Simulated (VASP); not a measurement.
Crystal: Hf4Si.

```
Hf Si
1.0
    -3.39500    3.39500    2.11500
     3.39500   -3.39500    2.11500
     3.39500    3.39500   -2.11500
Hf Si
4 1
Direct
  0.20000 0.40000 0.60000
  0.40000 0.80000 0.20000
  0.60000 0.20000 0.80000
  0.80000 0.60000 0.40000
  0.00000 0.00000 0.00000
```

| Property | Result |
| --- | --- |
| Program | VASP 6.6.1 |
| Task | relaxation of cell and atoms |
| Functional | PBE |
| Potentials or basis | VASP PAW PBE potentials, release 64 (Hf_pv, Si) |
| Cutoff | 600 eV |
| k mesh | 5 × 5 × 5 |
| Occupations | gaussian, width 0.2 eV |
| Spin | no spin polarisation |

At the start: pressure 5.3 GPa; volume 19.50 Å³/atom.

Task: How do energy, volume and symmetry change on relaxing?

Result: Over 5 steps the energy falls by 44.3 meV/atom and the volume is 20.27 Å³/atom (+4.0 %); space group I4/m (No. 87, to 0.1 Å) before and after.

Step by step:
```csv
step,energy change (eV),largest force (eV/Å),pressure (GPa),volume (Å³)
1,0.0000,0.9713,5.28,97.51
2,-0.1149,0.1801,-5.34,106.84
3,-0.1675,0.4055,-1.94,103.35
4,-0.2206,0.0535,-0.31,101.63
5,-0.2213,0.0660,0.04,101.37
```

Final structure:
```
CELL_PARAMETERS angstrom
-3.49119 3.49119 2.07933
3.49119 -3.49119 2.07933
3.49119 3.49119 -2.07933
ATOMIC_POSITIONS crystal
Hf 0.20335 0.39189 0.59524
Hf 0.39189 0.79665 0.18853
Hf 0.60811 0.20335 0.81147
Hf 0.79665 0.60811 0.40476
Si 0.00000 0.00000 0.00000
```

Caveat: the relaxation stopped at a loose force limit of 0.08 eV/Å, so its end isn't a converged minimum.

The PBE cell relaxation behind this (5 atoms in its input) took 12 min of wall time on one MPI rank of Intel Xeon 8259CL. The command was `mpirun -np 1 vasp_std > vasp.out`. The host was shared with other jobs, which can slow a run.
